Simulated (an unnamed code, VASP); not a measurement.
Si in VASP and in the unnamed code

```
Si
1.0
    -3.51056    3.51056    1.72499
     3.51056   -3.51056    1.72499
     3.51056    3.51056   -1.72499
Si
4
Direct
  0.17880 0.17880 0.35760
  0.82120 0.82120 0.64240
  0.17880 0.82120 0.00000
  0.82120 0.17880 0.00000
```

Alike in both runs: task single point; functional LDA; k mesh 12 × 12 × 12; occupations gaussian, width 0.03 eV; no spin polarisation.

|  | VASP | unnamed code |
| --- | --- | --- |
| version | VASP 6.6.1 | unnamed code |
| potentials or method | VASP PAW LDA potentials, release 64 (Si) | scalar-relativistic, plane waves, PAW |
| plane-wave cutoff (eV) | 520 | 420 |
| valence electrons in the cell | 16 | 16 |

```tsv
	VASP	unnamed code	unnamed code less VASP
gap on the k mesh at the Fermi level (eV)	none	none	-
pressure (GPa)	0.8	0.8	-0.04
traceless stress, the component that is largest in VASP (GPa)	18.61	18.53	-0.082
rms of the force components (eV/Å)	0.967	0.962	-0.0048
```

LDA's correlation is that of Perdew and Zunger in VASP and of Perdew and Wang (1992) in the unnamed code. Atom by atom the forces differ by 0.005 eV/Å (rms over components). A gap of «none» marks a metal or a gap that the smearing closes.

How long it took:

|  | VASP | unnamed code |
| --- | --- | --- |
| wall time | not given | 22 s |
| run on | 1 core | 1 thread |
| processor | Intel Xeon 6975P-C (Granite Rapids) | Intel Xeon at 2.5 GHz (Skylake/Cascade Lake) |
| launch command | `mpirun -np 1 vasp_std > vasp.out` | `dft run input.yaml --threads 1 --pin off --max-ram 2560MiB --backend cpu --events-out ev --progress --plain --runs-dir out` |

Each run was timed once on a host shared with other jobs, which can slow it. A time includes anything else that the run computed. The unnamed code was a development build.
